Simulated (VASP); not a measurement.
# HC18N in VASP: further runs

Runs on HC18N. Level: r2SCAN+D3(BJ). Tasks: single point.

Everything below comes from runs of VASP 6.6.1. Logs are shortened: lines on timing, memory, paths and dates and some standing lists are left out, and cuts for length are marked.

## Step 1: The cell of the first run

The cell holds a slab with vacuum, 20 atoms: a = 7.398 Å, b = 7.398 Å, c = 12.000 Å, α = 90.00°, β = 90.00°, γ = 120.00°.

## Step 2: Single point, r2SCAN+D3(BJ)

POSCAR

```
HC18N
1.0
    7.3980000000      0.0000000000      0.0000000000
   -3.6990000000      6.4068560000      0.0000000000
    0.0000000000      0.0000000000     12.0000000000
C N H
18 1 1
Direct
    0.0021709281     -0.0008063422      0.1010289678
    0.2287769432      0.1156436199      0.0821611691
    0.0013479761      0.3316706744      0.0756932223
    0.2235581887      0.4420037915      0.0753337338
    0.0014170694      0.6640679857      0.0698415910
    0.2226719406      0.7716798569      0.0767824919
    0.3291395162     -0.0063401540      0.1008282683
    0.5635890122      0.1139207053      0.1057108398
    0.3362717617      0.3312705473      0.0756981430
    0.5602875349      0.4437773815      0.0732348702
    0.3351493680      0.6640992595      0.0771293260
    0.5595864960      0.7773386597      0.0794697997
    0.6706626281     -0.0027493437      0.0835025309
    0.8879618066      0.1118244599      0.0806417351
    0.6710246219      0.3364253261      0.0782968963
    0.8893863554      0.4428155374      0.0710388328
    0.6713723904      0.6653886046      0.0744612295
    0.8896711445      0.7717180656      0.0759575814
    0.4380216025      0.0500449787      0.2063629936
   -0.0005858244     -0.0052751640      0.1943257175
```

INCAR.step1

```
SYSTEM = HC18N
  PREC = Accurate
  ENCUT = 520
  ISMEAR = 0
  SIGMA = 0.05
  LREAL = Auto
  LASPH = .TRUE.
  NELM = 80
  NBANDS = 55
  GGA = PE
  ALGO = Normal
  EDIFF = 1E-4
  LWAVE = .TRUE.
  LCHARG = .FALSE.
```

INCAR.step2

```
SYSTEM = HC18N
  PREC = Accurate
  ENCUT = 520
  EDIFF = 1E-7
  ISMEAR = 0
  SIGMA = 0.05
  LREAL = Auto
  LASPH = .TRUE.
  NELM = 80
  ALGO = Normal
  ISIF = 2
  LWAVE = .FALSE.
  LCHARG = .FALSE.
  METAGGA = R2SCAN
  LMIXTAU = .TRUE.
  IVDW = 12
  VDW_S6 = 1.0
  VDW_S8 = 0.78981345
  VDW_A1 = 0.49484001
  VDW_A2 = 5.73083694
  NBANDS = 55
  ISTART = 1
```

KPOINTS

```
Automatic mesh
0
G
  2 2 1
  0 0 0
```

Potentials or basis: VASP PAW PBE potentials, release 64 (C, N, H).

Launch:

```bash
> cat potpaw_PBE.64/C/POTCAR potpaw_PBE.64/N/POTCAR potpaw_PBE.64/H/POTCAR > POTCAR
> cp INCAR.step1 INCAR
> mpirun -np 1 vasp_std > vasp.out
> cp INCAR.step2 INCAR
> mpirun -np 1 vasp_std > vasp.out
```

OUTCAR:

```text
SYSTEM = HC18N
   PREC = Accurate
   ENCUT = 520
   EDIFF = 1E-7
   ISMEAR = 0
   LREAL = Auto
   LASPH = .TRUE.
   NELM = 80
   ISIF = 2
   METAGGA = R2SCAN
   IVDW = 12
   ISTART = 1
 IVDW          = 12

 ion  position               nearest neighbor table
   1  0.002  0.999  0.101-  20 1.12   2 1.47  14 1.47  18 1.49
   2  0.229  0.116  0.082-   9 1.38   7 1.44   1 1.47
   3  0.001  0.332  0.076-  14 1.41   4 1.42  16 1.43
   4  0.224  0.442  0.075-  11 1.42   3 1.42   9 1.43
   5  0.001  0.664  0.070-  18 1.41  16 1.42   6 1.42
   6  0.223  0.772  0.077-  11 1.41   5 1.42   7 1.45
   7  0.329  0.994  0.101-   2 1.44  19 1.45   6 1.45   8 1.50
   8  0.564  0.114  0.106-  19 1.45  13 1.46  15 1.46   7 1.50
   9  0.336  0.331  0.076-   2 1.38   4 1.43  10 1.44
  10  0.560  0.444  0.073-  15 1.40  17 1.42   9 1.44
  11  0.335  0.664  0.077-   6 1.41   4 1.42  12 1.44
  12  0.560  0.777  0.079-  13 1.41  17 1.43  11 1.44
  13  0.671  0.997  0.084-  14 1.39  12 1.41   8 1.46
  14  0.888  0.112  0.081-  13 1.39   3 1.41   1 1.47
  15  0.671  0.336  0.078-  10 1.40  16 1.40   8 1.46
  16  0.889  0.443  0.071-  15 1.40   5 1.42   3 1.43
  17  0.671  0.665  0.074-  18 1.40  10 1.42  12 1.43
  18  0.890  0.772  0.076-  17 1.40   5 1.41   1 1.49
  19  0.438  0.050  0.206-   7 1.45   8 1.45
  20  0.999  0.995  0.194-   1 1.12

  LATTYP: Found a hexagonal cell.
 ALAT       =     7.3980000000
 C/A-ratio  =     1.6220600162

  Lattice vectors:

 A1 = (   7.3980000000,   0.0000000000,   0.0000000000)
 A2 = (  -3.6990000000,   6.4068560000,   0.0000000000)
 A3 = (   0.0000000000,   0.0000000000,  12.0000000000)

Analysis of symmetry for initial positions (statically):
=====================================================================
 Subroutine PRICEL returns:
 Original cell was already a primitive cell.

 Routine SETGRP: Setting up the symmetry group for a
 hexagonal supercell.

 Subroutine GETGRP returns: Found  1 space group operations
 (whereof  1 operations were pure point group operations)
 out of a pool of 24 trial point group operations.

The static configuration has the point symmetry C_1 .

Analysis of symmetry for dynamics (positions and initial velocities):
=====================================================================
 Subroutine PRICEL returns:
 Original cell was already a primitive cell.

 Routine SETGRP: Setting up the symmetry group for a
 hexagonal supercell.

 Subroutine GETGRP returns: Found  1 space group operations
 (whereof  1 operations were pure point group operations)
 out of a pool of 24 trial point group operations.

The dynamic configuration has the point symmetry C_1 .

 Subroutine INISYM returns: Found  1 space group operations
 (whereof  1 operations are pure point group operations),
 and found     1 'primitive' translations

----------------------------------------------------------------------------------------

                                     Primitive cell

  volume of cell :     568.7750

  direct lattice vectors                    reciprocal lattice vectors
     7.398000000  0.000000000  0.000000000     0.135171668  0.078041398  0.000000000
    -3.699000000  6.406856000  0.000000000     0.000000000  0.156082796  0.000000000
     0.000000000  0.000000000 12.000000000     0.000000000  0.000000000  0.083333333

  length of vectors
     7.398000000  7.398000054 12.000000000     0.156082797  0.156082796  0.083333333

  position of ions in fractional coordinates (direct lattice)
     0.002170928  0.999193658  0.101028968
     0.228776943  0.115643620  0.082161169
     0.001347976  0.331670674  0.075693222
     0.223558189  0.442003791  0.075333734
     0.001417069  0.664067986  0.069841591
     0.222671941  0.771679857  0.076782492
[... 12 lines left out ...]
     0.438021603  0.050044979  0.206362994
     0.999414176  0.994724836  0.194325717

  ion indices of the primitive-cell ions
   primitive index   ion index
                 1           1
                 2           2
                 3           3
                 4           4
                 5           5
                 6           6
[... 12 lines left out ...]
                19          19
                20          20

----------------------------------------------------------------------------------------

 KPOINTS: Automatic mesh

Automatic generation of k-mesh.
 Grid dimensions read from file:
 generate k-points for:    2    2    1

 Generating k-lattice:

  Cartesian coordinates                     Fractional coordinates (reciprocal lattice)
     0.067585834  0.039020699  0.000000000     0.500000000  0.000000000  0.000000000
     0.000000000  0.078041398  0.000000000     0.000000000  0.500000000  0.000000000
     0.000000000  0.000000000  0.083333333     0.000000000  0.000000000  1.000000000

  Length of vectors
     0.078041399  0.078041398  0.083333333

  Shift w.r.t. Gamma in fractional coordinates (k-lattice)
     0.000000000  0.000000000  0.000000000

 Subroutine IBZKPT returns following result:
 ===========================================

 Found      4 irreducible k-points:

 Following reciprocal coordinates:
            Coordinates               Weight
  0.000000  0.000000  0.000000      1.000000
  0.500000  0.000000  0.000000      1.000000
  0.000000  0.500000  0.000000      1.000000
  0.500000  0.500000  0.000000      1.000000
   k-points           NKPTS =      4   k-points in BZ     NKDIM =      4   number of bands    NBANDS=     55
   number of dos      NEDOS =    301   number of ions     NIONS =     20
   total plane-waves  NPLWV = 282240
   dimension x,y,z NGX =    56 NGY =   56 NGZ =   90
   dimension x,y,z NGXF=   112 NGYF=  112 NGZF=  180
   ions per type =              18   1   1
   NGX,Y,Z   is equivalent  to a cutoff of  12.58, 12.58, 12.47 a.u.
   NGXF,Y,Z  is equivalent  to a cutoff of  25.17, 25.17, 24.94 a.u.
 SYSTEM =  HC18N
   PREC   = accura    normal or accurate (medium, high low for compatibility)
   ISTART =      1    job   : 0-new  1-cont  2-samecut
   ICHARG =      0    charge: 1-file 2-atom 10-const
   ISPIN  =      1    spin polarized calculation?
   LNONCOLLINEAR =      F non collinear calculations
   LSORBIT =      F    spin-orbit coupling
   LASPH  =      T    aspherical Exc in radial PAW
   ENCUT  =  520.0 eV  38.22 Ry    6.18 a.u.  13.76 13.76 22.31*2*pi/ulx,y,z
   NELM   =     80;   NELMIN=  2; NELMDL=  0     # of ELM steps
   EDIFF  = 0.1E-06   stopping-criterion for ELM
   LREAL  =      T    real-space projection
   EDIFFG = 0.1E-05   stopping-criterion for IOM
   NSW    =      0    number of steps for IOM
   IBRION =     -1    ionic relax: 0-MD 1-quasi-New 2-CG
   NFREE  =      0    steps in history (QN), initial steepest desc. (CG)
   ISIF   =      2    stress and relaxation
   ISYM   =      2    0-nonsym 1-usesym 2-fastsym
   POTIM  = 0.5000    time-step for ionic-motion
   TEBEG  =    0.0;   TEEND  =   0.0 temperature during run
   PSTRESS=    0.0 pullay stress
   NELECT =      78.0000    total number of electrons
   NUPDOWN=      -1.0000    fix difference up-down
   EMIN   =  10.00;   EMAX   =-10.00  energy-range for DOS
   EFERMI =   0.00;   METHOD = LEGACY
   ISMEAR =     0;   SIGMA  =   0.05  broadening in eV -4-tet -1-fermi 0-gaus
   EFERMI_NEDOS =   21; number of points for ismear=-14 and -15
   IALGO  =     38    algorithm
   IMIX   =      4    mixing-type and parameters
     AMIX     =   0.40;   BMIX     =  1.00
     AMIX_MAG =   1.60;   BMIX_MAG =  1.00
  volume/ion in A,a.u.               =      28.44       191.91
  Fermi-wavevector in a.u.,A,eV,Ry     =   0.844228  1.595359  9.697146  0.712720
  Thomas-Fermi vector in A             =   1.959222
   LORBIT       =      0    0 simple, 1 ext, 2 COOP (PROOUT), +10 PAW based schemes
   METAGGA = R2SCAN    functional components
   LHFCALC =     F    Hartree Fock is set to
   AEXX    =    0.0000 exact exchange contribution
   IVDW    =    12    specifies the selected vdW correction
   LEPSILON=     F    determine dielectric tensor
   LRPA    =     F    only Hartree local field effects (RPA)
 non-spin polarized calculation
 Gauss-broadening in eV      SIGMA  =   0.05
  energy-cutoff  :      520.00
  volume of cell :      568.78
 maximum number of plane-waves:     15363
 NGX is ok and might be reduce to    56

 number of electron      77.9999996 magnetization

 Free energy of the ion-electron system (eV)
  ---------------------------------------------------
  ext. energy  EPLUGINS =         0.00000000
  ---------------------------------------------------
  free energy    TOTEN  =      -185.29386332 eV

  energy without entropy =     -185.29386330  energy(sigma->0) =     -185.29386331

 E-fermi :  -2.0210     XC(G=0):  -3.8399

 val. band max:       -2.2044567982   @ k =   0.5000   0.0000   0.0000
 cond. band min:      -1.8374640409   @ k =   0.0000   0.0000   0.0000
 fundamental gap:      0.3669927573
 Fermi energy:        -2.0209611005

 k-point     1 :       0.0000    0.0000    0.0000
  band No.  band energies     occupation
      1     -23.7642      2.00000
      2     -22.0401      2.00000
      3     -20.3088      2.00000
      4     -20.1235      2.00000
      5     -20.0851      2.00000
      6     -19.9837      2.00000
[... 43 lines left out ...]
     50       4.5786      0.00000
     51       5.1525      0.00000

 k-point     2 :       0.5000    0.0000    0.0000
  band No.  band energies     occupation
      1     -23.6357      2.00000
      2     -22.2195      2.00000
      3     -21.3106      2.00000
      4     -20.8076      2.00000
      5     -19.5674      2.00000
      6     -18.2212      2.00000
[... 43 lines left out ...]
     50       4.6137      0.00000
     51       4.6813      0.00000

 k-point     3 :       0.0000    0.5000    0.0000
  band No.  band energies     occupation
      1     -23.6535      2.00000
      2     -22.0591      2.00000
      3     -21.5443      2.00000
      4     -20.7288      2.00000
      5     -19.5620      2.00000
      6     -18.2310      2.00000
[... 43 lines left out ...]
     50       4.3703      0.00000
     51       4.6282      0.00000

 k-point     4 :       0.5000    0.5000    0.0000
  band No.  band energies     occupation
      1     -23.6413      2.00000
      2     -22.1711      2.00000
      3     -21.4024      2.00000
      4     -20.7556      2.00000
      5     -19.5673      2.00000
      6     -18.2541      2.00000
[... 43 lines left out ...]
     50       4.6170      0.00000
     51       4.6645      0.00000
 [bands above 51 left out]

------------------------ aborting loop because EDIFF is reached ----------------------------------------

 Edisp (eV)   -0.66939

 E8    (eV) :    -0.1488

  FORCE on cell =-STRESS in cart. coord.  units (eV):
  Direction    XX          YY          ZZ          XY          YZ          ZX
  --------------------------------------------------------------------------------------
  -------------------------------------------------------------------------------------
  Total       3.12060     3.00298     0.15717    -1.77863     0.00727     0.00019
  in kB       8.79039     8.45907     0.44273    -5.01020     0.02048     0.00053
  external pressure =        5.90 kB  Pullay stress =        0.00 kB

 VOLUME and BASIS-vectors are now :
 -----------------------------------------------------------------------------
  energy-cutoff  :      520.00
  volume of cell :      568.78
      direct lattice vectors                 reciprocal lattice vectors
     7.398000000  0.000000000  0.000000000     0.135171668  0.078041398  0.000000000
    -3.699000000  6.406856000  0.000000000     0.000000000  0.156082796  0.000000000
     0.000000000  0.000000000 12.000000000     0.000000000  0.000000000  0.083333333

 POSITION                                       TOTAL-FORCE (eV/Angst)
 -----------------------------------------------------------------------------------
     -3.67996      6.40169      1.21235         0.010759      0.011055     -0.040590
      1.26473      0.74091      0.98593         0.002006     -0.031324     -0.003206
     -1.21688      2.12497      0.90832        -0.000402      0.008584      0.004345
      0.01891      2.83185      0.90400         0.007735     -0.010357     -0.003407
     -2.44590      4.25459      0.83810         0.011916      0.004956     -0.012273
     -1.20712      4.94404      0.92139        -0.002244     -0.008967     -0.004196
[... 12 lines left out ...]
      3.05537      0.32063      2.47636         0.005958      0.007355      0.226674
      3.71418      6.37306      2.33191        -0.007421     -0.005424      0.067079
 -----------------------------------------------------------------------------------
    total drift:                                0.001320      0.005991      0.009360

  FREE ENERGIE OF THE ION-ELECTRON SYSTEM (eV)
  ---------------------------------------------------
  free  energy   TOTEN  =      -185.9632530406 eV

  energy  without entropy=     -185.9632530207  energy(sigma->0) =     -185.96325303
```

It took 11 min on 1 thread of AMD EPYC 9R45 (Zen 5), shared host; peak memory 0.68 GiB.

What came out:

| Property | Result |
| --- | --- |
| Free energy | -185.9633 eV |
| Largest force | 0.227 eV/Å |
| Band gap on the k mesh | 0.37 eV (least direct gap 0.47 eV) |
| Dispersion energy per atom | -0.033 eV |

Forces on the atoms (eV/Å):
```
C    0.011  0.011 -0.041
C    0.002 -0.031 -0.003
C    0.000  0.009  0.004
C    0.008 -0.010 -0.003
C    0.012  0.005 -0.012
C   -0.002 -0.009 -0.004
C   -0.068 -0.044 -0.110
C    0.051  0.044 -0.079
C    0.001  0.047 -0.002
C   -0.016  0.001 -0.006
C    0.014  0.007 -0.005
C   -0.006 -0.019  0.009
C    0.002 -0.017 -0.010
C    0.001  0.008 -0.008
C   -0.002  0.013 -0.008
C    0.011 -0.006 -0.003
C   -0.025 -0.004 -0.017
C    0.009 -0.006  0.005
N    0.006  0.007  0.227
H   -0.007 -0.005  0.067
```

Caveat: the k points lie up to 0.49 Å⁻¹ apart; there is no dipole correction, which matters where the two faces differ; the PAW data sets were made with another functional, which shifts forces and pressure a little.

(Continued in part 2 of 2.)
